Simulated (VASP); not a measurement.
# Si2Ni in VASP: single point with PBEsol

Aim: the single point of Si2Ni with PBEsol.

Program: VASP 6.6.1. These are calculated values, not measurements. Logs are shortened: lines on timing, memory, paths and dates and some standing lists are left out, and cuts for length are marked.

### Step 1. The cell of the first run

The typed cell holds 3 atoms: a = 3.810 Å, b = 3.810 Å, c = 3.810 Å, α = 60.00°, β = 60.00°, γ = 60.00°.

### Step 2. Single point, PBEsol

INCAR reads:

```
PREC = Accurate
ENCUT = 600
EDIFF = 1E-6
ISMEAR = 0
SIGMA = 0.15
LREAL = F
LASPH = T
NELM = 120
ALGO = Normal
ISIF = 2
LWAVE = F
LCHARG = F
GGA = PS
NBANDS = 16
GGA_COMPAT = F
```

KPOINTS reads:

```
Automatic mesh
0
Gamma
  12 12 12
```

POSCAR reads:

```
Si2Ni
1.0
    0.0000130939      2.6941090293      2.6941042763
    2.6940858434      0.0000250802      2.6940922901
    2.6943455485      2.6943567481     -0.0002346249
Si Ni
2 1
Direct
    0.2499802974      0.2499923838      0.2500486415
    0.7500061112      0.7500049342      0.7499852662
    0.0000135913      0.0000026820     -0.0000339076
```

Potentials or basis: VASP PAW PBE potentials, release 64 (Si, Ni).

On the command line:

```bash
$ cat potpaw_PBE.64/Si/POTCAR potpaw_PBE.64/Ni/POTCAR > POTCAR
$ mpirun -np 1 vasp_std > vasp.out
```

OUTCAR:

```text
PREC = Accurate
   ENCUT = 600
   EDIFF = 1E-6
   ISMEAR = 0
   LREAL = F
   LASPH = T
   NELM = 120
   ISIF = 2
   GGA = PS

 ion  position               nearest neighbor table
   1  0.250  0.250  0.250-   3 2.33   3 2.33   3 2.33   3 2.33   2 2.69   2 2.69   2 2.69   2 2.69
                             2 2.69   2 2.69
   2  0.750  0.750  0.750-   3 2.33   3 2.33   3 2.33   3 2.33   1 2.69   1 2.69   1 2.69   1 2.69
                             1 2.69   1 2.69
   3  0.000  0.000  1.000-   2 2.33   2 2.33   2 2.33   1 2.33   1 2.33   1 2.33   1 2.33   2 2.33

  LATTYP: Found a trigonal (rhomboedric) cell.
 ALAT       =     3.8103879430
 COS(alpha) =     0.5000878712

  Lattice vectors:

 A1 = (   2.6943455485,   2.6943567481,  -0.0002346249)
 A2 = (   2.6943324546,   0.0002477188,  -2.6943389012)
 A3 = (   0.0002597051,   2.6943316679,  -2.6943269150)

Analysis of symmetry for initial positions (statically):
=====================================================================
 Subroutine PRICEL returns:
 Original cell was already a primitive cell.

 Routine SETGRP: Setting up the symmetry group for a
 trigonal (rhombohedral) supercell.

 Subroutine GETGRP returns: Found  2 space group operations
 (whereof  2 operations were pure point group operations)
 out of a pool of 12 trial point group operations.

The static configuration has the point symmetry C_1h.

Analysis of symmetry for dynamics (positions and initial velocities):
=====================================================================
 Subroutine PRICEL returns:
 Original cell was already a primitive cell.

 Routine SETGRP: Setting up the symmetry group for a
 trigonal (rhombohedral) supercell.

 Subroutine GETGRP returns: Found  2 space group operations
 (whereof  2 operations were pure point group operations)
 out of a pool of 12 trial point group operations.

The dynamic configuration has the point symmetry C_1h.

 Subroutine INISYM returns: Found  2 space group operations
 (whereof  2 operations are pure point group operations),
 and found     1 'primitive' translations

----------------------------------------------------------------------------------------

                                     Primitive cell

  volume of cell :      39.1135

  direct lattice vectors                    reciprocal lattice vectors
     0.000013094  2.694109029  2.694104276    -0.185584119  0.185599508  0.185581948
     2.694085843  0.000025080  2.694092290     0.185601106 -0.185584174  0.185583599
     2.694345548  2.694356748 -0.000234625     0.185565329  0.185565383 -0.185566613

  length of vectors
     3.810042167  3.810017297  3.810387943     0.321448755  0.321450662  0.321409351

  position of ions in fractional coordinates (direct lattice)
     0.249980297  0.249992384  0.250048642
     0.750006111  0.750004934  0.749985266
     0.000013591  0.000002682  0.999966092

  ion indices of the primitive-cell ions
   primitive index   ion index
                 1           1
                 2           2
                 3           3

----------------------------------------------------------------------------------------

 KPOINTS: Automatic mesh

Automatic generation of k-mesh.
 Grid dimensions read from file:
 generate k-points for:   12   12   12

 Generating k-lattice:

  Cartesian coordinates                     Fractional coordinates (reciprocal lattice)
    -0.015465343  0.015466626  0.015465162     0.083333333  0.000000000  0.000000000
     0.015466759 -0.015465348  0.015465300     0.000000000  0.083333333 -0.000000000
     0.015463777  0.015463782 -0.015463884     0.000000000  0.000000000  0.083333333

  Length of vectors
     0.026787396  0.026787555  0.026784113

  Shift w.r.t. Gamma in fractional coordinates (k-lattice)
     0.000000000  0.000000000  0.000000000

 Subroutine IBZKPT returns following result:
 ===========================================

 Found    476 irreducible k-points:

 Following reciprocal coordinates:
            Coordinates               Weight
  0.000000  0.000000  0.000000      1.000000
  0.083333  0.000000  0.000000      4.000000
  0.166667  0.000000  0.000000      4.000000
  0.250000  0.000000 -0.000000      4.000000
  0.333333  0.000000  0.000000      4.000000
  0.416667  0.000000 -0.000000      4.000000
[... 16 lines left out ...]
  0.250000  0.166667 -0.000000      4.000000
  0.333333  0.166667 -0.000000      4.000000
 [... further k-points ...]
   k-points           NKPTS =    476   k-points in BZ     NKDIM =    476   number of bands    NBANDS=     16
   number of dos      NEDOS =    301   number of ions     NIONS =      3
   total plane-waves  NPLWV =  27000
   dimension x,y,z NGX =    30 NGY =   30 NGZ =   30
   dimension x,y,z NGXF=    60 NGYF=   60 NGZF=   60
   ions per type =               2   1
   NGX,Y,Z   is equivalent  to a cutoff of  13.09, 13.09, 13.09 a.u.
   NGXF,Y,Z  is equivalent  to a cutoff of  26.18, 26.18, 26.18 a.u.
 SYSTEM =  unknown system
   PREC   = accura    normal or accurate (medium, high low for compatibility)
   ISTART =      0    job   : 0-new  1-cont  2-samecut
   ICHARG =      2    charge: 1-file 2-atom 10-const
   ISPIN  =      1    spin polarized calculation?
   LNONCOLLINEAR =      F non collinear calculations
   LSORBIT =      F    spin-orbit coupling
   LASPH  =      T    aspherical Exc in radial PAW
   ENCUT  =  600.0 eV  44.10 Ry    6.64 a.u.   7.61  7.61  7.61*2*pi/ulx,y,z
   NELM   =    120;   NELMIN=  2; NELMDL= -5     # of ELM steps
   EDIFF  = 0.1E-05   stopping-criterion for ELM
   LREAL  =      F    real-space projection
   EDIFFG = 0.1E-04   stopping-criterion for IOM
   NSW    =      0    number of steps for IOM
   IBRION =     -1    ionic relax: 0-MD 1-quasi-New 2-CG
   NFREE  =      0    steps in history (QN), initial steepest desc. (CG)
   ISIF   =      2    stress and relaxation
   ISYM   =      2    0-nonsym 1-usesym 2-fastsym
   POTIM  = 0.5000    time-step for ionic-motion
   TEBEG  =    0.0;   TEEND  =   0.0 temperature during run
   PSTRESS=    0.0 pullay stress
   NELECT =      18.0000    total number of electrons
   NUPDOWN=      -1.0000    fix difference up-down
   EMIN   =  10.00;   EMAX   =-10.00  energy-range for DOS
   EFERMI =   0.00;   METHOD = LEGACY
   ISMEAR =     0;   SIGMA  =   0.15  broadening in eV -4-tet -1-fermi 0-gaus
   EFERMI_NEDOS =   21; number of points for ismear=-14 and -15
   IALGO  =     38    algorithm
   IMIX   =      4    mixing-type and parameters
     AMIX     =   0.40;   BMIX     =  1.00
     AMIX_MAG =   1.60;   BMIX_MAG =  1.00
  volume/ion in A,a.u.               =      13.04        87.98
  Fermi-wavevector in a.u.,A,eV,Ry     =   1.263931  2.388484 21.735605  1.597522
  Thomas-Fermi vector in A             =   2.397263
   LORBIT       =      0    0 simple, 1 ext, 2 COOP (PROOUT), +10 PAW based schemes
   GGA     = PS    functional components
   LHFCALC =     F    Hartree Fock is set to
   AEXX    =    0.0000 exact exchange contribution
   IVDW    =     0    specifies the selected vdW correction
   LEPSILON=     F    determine dielectric tensor
   LRPA    =     F    only Hartree local field effects (RPA)
 non-spin polarized calculation
 Gauss-broadening in eV      SIGMA  =   0.15
  energy-cutoff  :      600.00
  volume of cell :       39.11
 maximum number of plane-waves:      1323
   NGX = 15   NGY = 15   NGZ = 15

 number of electron      18.0000005 magnetization

 Free energy of the ion-electron system (eV)
  ---------------------------------------------------
  ext. energy  EPLUGINS =         0.00000000
  ---------------------------------------------------
  free energy    TOTEN  =       -18.98487325 eV

  energy without entropy =      -18.97445317  energy(sigma->0) =      -18.97966321

 E-fermi :  10.4985     XC(G=0): -11.7432

 val. band max:       10.4803809610   @ k =  -0.4167  -0.4167   0.1667
 cond. band min:      10.5043433158   @ k =  -0.0833   0.3333   0.2500
 fundamental gap:      0.0239623548
 Fermi energy:        10.4984626359

 k-point     1 :       0.0000    0.0000    0.0000
  band No.  band energies     occupation
      1      -3.4402      2.00000
      2       5.2237      2.00000
      3       5.2242      2.00000
      4       5.2242      2.00000
      5       6.9286      2.00000
      6       6.9286      2.00000
[... 8 lines left out ...]
     15      15.2361      0.00000
     16      15.2374      0.00000

 k-point     2 :       0.0833    0.0000    0.0000
  band No.  band energies     occupation
      1      -3.3363      2.00000
      2       5.0194      2.00000
      3       5.2567      2.00000
      4       5.2572      2.00000
      5       6.9088      2.00000
      6       6.9088      2.00000
[... 8 lines left out ...]
     15      14.8431      0.00000
     16      15.0446      0.00000

 k-point     3 :       0.1667    0.0000    0.0000
  band No.  band energies     occupation
      1      -3.0264      2.00000
      2       4.4405      2.00000
      3       5.3471      2.00000
      4       5.3475      2.00000
      5       6.8665      2.00000
      6       6.8666      2.00000
[... 8 lines left out ...]
     15      14.9100      0.00000
     16      15.4543      0.00000

 k-point     4 :       0.2500    0.0000   -0.0000
  band No.  band energies     occupation
      1      -2.5161      2.00000
      2       3.5560      2.00000
      3       5.4665      2.00000
      4       5.4668      2.00000
      5       6.8477      2.00000
      6       6.8478      2.00000
[... 8 lines left out ...]
     15      15.9432      0.00000
     16      16.6802      0.00000
[... 324 lines left out ...]
 k-point    22 :       0.1667    0.1667   -0.0000
  band No.  band energies     occupation
      1      -2.8887      2.00000
      2       4.5480      2.00000
      3       5.2835      2.00000
      4       5.2840      2.00000
      5       6.5580      2.00000
      6       7.0286      2.00000
[... 8 lines left out ...]
     15      16.3198      0.00000
     16      16.3206      0.00000

 k-point    23 :       0.2500    0.1667   -0.0000
  band No.  band energies     occupation
      1      -2.5141      2.00000
      2       4.0854      2.00000
      3       5.3449      2.00000
      4       5.3675      2.00000
      5       6.3509      2.00000
      6       7.0678      2.00000
[... 8 lines left out ...]
     15      17.3202      0.00000
     16      17.4393      0.00000

 k-point    24 :       0.3333    0.1667   -0.0000
  band No.  band energies     occupation
      1      -1.9443      2.00000
      2       3.3011      2.00000
      3       5.4328      2.00000
      4       5.4468      2.00000
      5       6.2070      2.00000
      6       7.1121      2.00000
[... 8 lines left out ...]
     15      18.5551      0.00000
     16      18.8171      0.00000

 [... further k-points ...]
[... 5 lines left out ...]
  --------------------------------------------------------------------------------------
  -------------------------------------------------------------------------------------
  Total        0.0141293      0.0140530      0.0140529     -0.0019117      0.0013345      0.0019120
  in kB        0.5787672      0.5756416      0.5756403     -0.0783084      0.0546624      0.0783197
  external PRESSURE =       0.5766830 kB  Pullay stress =       0.0000000 kB

 VOLUME and BASIS-vectors are now :
 -----------------------------------------------------------------------------
  energy-cutoff  :      600.00
  volume of cell :       39.11
      direct lattice vectors                 reciprocal lattice vectors
     0.000013094  2.694109029  2.694104276    -0.185584119  0.185599508  0.185581948
     2.694085843  0.000025080  2.694092290     0.185601106 -0.185584174  0.185583599
     2.694345548  2.694356748 -0.000234625     0.185565329  0.185565383 -0.185566613

 POSITION                                       TOTAL-FORCE (eV/Angst)
 -----------------------------------------------------------------------------------
      1.34722      1.34720      1.34692        -0.000769     -0.000197      0.000197
      4.04131      4.04134      4.04100        -0.000502     -0.000521      0.000521
      2.69426      2.69430     -0.00019         0.001272      0.000719     -0.000719
 -----------------------------------------------------------------------------------
    total drift:                               -0.000102      0.000663      0.000743

  FREE ENERGIE OF THE ION-ELECTRON SYSTEM (eV)
  ---------------------------------------------------
  free  energy   TOTEN  =       -18.9848732529 eV

  energy  without entropy=      -18.9744531709  energy(sigma->0) =      -18.97966321
```

Wall time 5.8 min (1 thread of Oxide Virtual Turin-like, shared host); peak memory 0.43 GiB.

Results:

| Property | Result |
| --- | --- |
| Free energy | -18.9849 eV |
| Pressure | 0.1 GPa |
| Band gap on the k mesh | zero (bands 9 and 10 overlap by 2.14 eV) |

Caveat: the PAW data sets were made with another functional, which shifts forces and pressure a little. Spin polarisation is off, so any magnetic state and its effect on volume and gap are missing.

The gap in the log of VASP goes by the Fermi energy; the results here count the filled bands.